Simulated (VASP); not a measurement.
# InP: single point with r2SCAN

Crystal: InP.

```
CELL_PARAMETERS angstrom
0.00000 2.95379 2.95379
2.95379 0.00000 2.95379
2.95379 2.95379 0.00000
ATOMIC_POSITIONS crystal
In 0.00000 0.00000 0.00000
P 0.25000 0.25000 0.25000
```

| Item | Value |
| --- | --- |
| Program | VASP 6.6.1 |
| Task | single point |
| Functional | r2SCAN |
| Potentials or basis | VASP PAW PBE potentials, release 64 (In_d, P) |
| Cutoff | 550 eV |
| k mesh | 6 × 6 × 6 |
| Occupations | gaussian, width 0.01 eV |
| Spin | no spin polarisation |

| Property | Result |
| --- | --- |
| Pressure | -0.1 GPa |
| Band gap on the k mesh | 1.03 eV, direct |

Levels at points of the mesh, in eV from the valence-band top:
```csv
k point,band 6,band 7,band 8,band 9,band 10,band 11,band 12,band 13
"(0.00, 0.00, 0.00)",-11.84,0.00,0.00,0.00,1.03,4.44,4.44,4.44
"(0.50, 0.00, 0.00)",-10.11,-5.75,-0.97,-0.97,1.80,5.15,5.15,7.49
"(0.50, 0.50, 0.00)",-9.46,-5.77,-2.33,-2.33,2.04,2.54,9.72,10.15
```

Run time: 33 s on 1 thread of Intel(R) Xeon(R) Platinum 8375C CPU @ 2.90GHz (Ice Lake), on a shared host, peak memory 0.18 GiB.

Caveat: the PAW data sets were made with another functional, which shifts forces and pressure a little; spin-orbit coupling is left out, which moves the levels of the heavy elements. r2SCAN opens gaps a little over a GGA but as a rule still falls short of measured ones.
